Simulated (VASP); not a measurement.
Here is a VASP 6.6.1 calculation.

The input INCAR:

```
ALGO     = Fast           # electronic algorithm
EDIFF    = 1E-7           # SCF threshold, eV
ENCUT    = 520            # plane-wave cutoff, eV
GGA      = PE             # functional
ISIF     = 2              # what is computed and relaxed
ISMEAR   = 0              # smearing method
LASPH    = T              # aspherical terms in the spheres
LCHARG   = F              # write CHGCAR
LREAL    = F              # projectors in reciprocal space
LWAVE    = F              # write WAVECAR
NBANDS   = 60             # bands
NELM     = 80             # most SCF steps
PREC     = Accurate       # precision mode
SIGMA    = 0.1            # smearing width, eV
```

KPOINTS

```
k-points
0
Gamma
  8 8 8
```

File POSCAR:

```
Mo4Rh3
1.0
    5.0320962573      0.0000000000      0.0000000000
    0.0000000000      5.0320962573      0.0000000000
    0.0000000000      0.0000000000      5.0320962573
Mo Rh
4 3
Direct
    0.5000000000      0.0000000000      0.0000000000
    0.0000000000      0.5000000000      0.0000000000
    0.0000000000      0.0000000000      0.5000000000
    0.5000000000      0.5000000000      0.5000000000
    0.0000000000      0.5000000000      0.5000000000
    0.5000000000      0.0000000000      0.5000000000
    0.5000000000      0.5000000000      0.0000000000
```

Potentials or basis: VASP PAW PBE potentials, release 64 (Mo_sv, Rh_pv).

The run is started by

```console
$ cat potpaw_PBE.64/Mo_sv/POTCAR potpaw_PBE.64/Rh_pv/POTCAR > POTCAR
$ mpirun -np 1 vasp_std > vasp.out
```

Problem. Predict the band gap on the k mesh.

Solution. Zero (an odd number of electrons rules out a gap without spin polarisation).

Problem. Predict the pressure.

Solution. 0.3 GPa.

The PBE single point behind this (7 atoms in its input) took 4.4 min of wall time on one MPI rank of AMD EPYC 9R45 (Zen 5). The host was shared with other jobs.
